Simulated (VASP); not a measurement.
Here is a VASP 6.6.1 calculation.

File INCAR:

```
SYSTEM = LiMo2
PREC = Accurate ; ENCUT = 520
EDIFF = 1E-6 ; ISMEAR = 0
SIGMA = 0.1 ; LREAL = .FALSE.
LASPH = .TRUE. ; NELM = 60
ALGO = Fast ; ISIF = 2
LWAVE = .FALSE. ; LCHARG = .FALSE.
GGA = PE ; NBANDS = 22
```

KPOINTS

```
Automatic mesh
0
G
  18 18 18
  0 0 0
```

Contents of POSCAR:

```
LiMo2
1.0
    1.5382506078      0.8881094025      6.4992144006
   -1.5382506078      0.8881094025      6.4992144006
    0.0000000000     -1.7762188050      6.4992144006
Li Mo
1 2
Direct
    0.0000000000      0.0000000000      0.0000000000
    0.7899858071      0.7899858071      0.7899858071
    0.2100141929      0.2100141929      0.2100141929
```

Potentials or basis: VASP PAW PBE potentials, release 64 (Li_sv, Mo_sv).

Command:

```sh
$ cat potpaw_PBE.64/Li_sv/POTCAR potpaw_PBE.64/Mo_sv/POTCAR > POTCAR
$ mpirun -np 1 vasp_std > vasp.out
```

**Question.** Estimate the band gap on the k mesh.

**Answer.** Zero (an odd number of electrons rules out a gap without spin polarisation).

**Question.** Estimate the largest force.

**Answer.** 0.098 eV/Å.

Forces in eV/Å, atoms in the order of the input:
```
Li   0.000  0.000  0.000
Mo   0.000  0.000 -0.098
Mo   0.000  0.000  0.098
```

The PBE single point behind this (3 atoms in its input) took 35 min of wall time on one MPI rank of Intel Xeon 6975P-C (Granite Rapids). The host was shared with other jobs.
